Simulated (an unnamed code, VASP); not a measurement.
**BN in VASP and in the unnamed code**

The input INCAR:

```
PREC = Accurate
ENCUT = 600
EDIFF = 1E-6
ISMEAR = -1
SIGMA = 0.05
LREAL = F
LASPH = T
NELM = 100
ALGO = Normal
ISIF = 3
LWAVE = F
LCHARG = F
IBRION = 2
NSW = 60
EDIFFG = -0.005
```

KPOINTS

```
Automatic mesh
0
Gamma
  15 15 15
```

File POSCAR:

```
BN
1.0
    0.0000000000      2.1544346900      2.1544346900
    2.1544346900      0.0000000000      2.1544346900
    2.1544346900      2.1544346900      0.0000000000
B N
1 1
Direct
    0.0000000000      0.0000000000      0.0000000000
    0.5000000000      0.5000000000      0.5000000000
```

Input for the unnamed code:

```yaml
crystal:
  lattice:
    - [0.0, 2.15443469, 2.15443469]
    - [2.15443469, 0.0, 2.15443469]
    - [2.15443469, 2.15443469, 0.0]
  atoms:
    - { symbol: B, position: [0.0, 0.0, 0.0] }
    - { symbol: "N", position: [0.5, 0.5, 0.5] }
kpoints:
  mp_grid: { grid: [15, 15, 15] }
scf:
  occupations: { method: fermi_dirac, width: 0.05 }
hamiltonian:
  xc: lda
  pseudopotentials: { kind: paw }
output:
  forces: true
  stress: true
relax:
  f_tol: 0.005
  max_steps: 40
  cell: {}
```

Alike in both runs: task relaxation of cell and atoms; functional LDA; k mesh 15 × 15 × 15; occupations fermi-dirac, width 0.05 eV; no spin polarisation.

```csv
,VASP,unnamed code
version,VASP 6.6.1,unnamed code
potentials or method,"VASP PAW LDA potentials, release 64 (B, N)","PAW with the unnamed code's default frozen-core files, scalar-relativistic"
plane-wave cutoff (eV),600,420
valence electrons in the cell,8,8
```

The unnamed code gave:

| Quantity | Value |
| --- | --- |
| relaxed volume (Å³/atom) | 5.18 |
| relaxed cell length with the largest relative difference (Å) | 2.446 |

**Question.** What did VASP give for the same quantities?

**Answer.** Relaxed volume (Å³/atom): 5.19; relaxed cell length with the largest relative difference (Å): 2.448.

LDA's correlation is that of Perdew and Zunger in VASP and of Perdew and Wang (1992) in the unnamed code.

Noted on VASP's run: the volume moved by over 15 %.

Time and hardware:

- unnamed code: 8.3 s of wall time on 1 thread of an Arm Neoverse V2, started by `dft run input.yaml --threads 1 --pin off --max-ram 2048MiB --backend cpu --events-out ev --progress --plain --runs-dir out`.

Each time is that of a single run on a host shared with other jobs, which can slow it. The unnamed code's time covers its whole relaxation, of 9 steps. The unnamed code was a development build. These times show the scale of the cost.
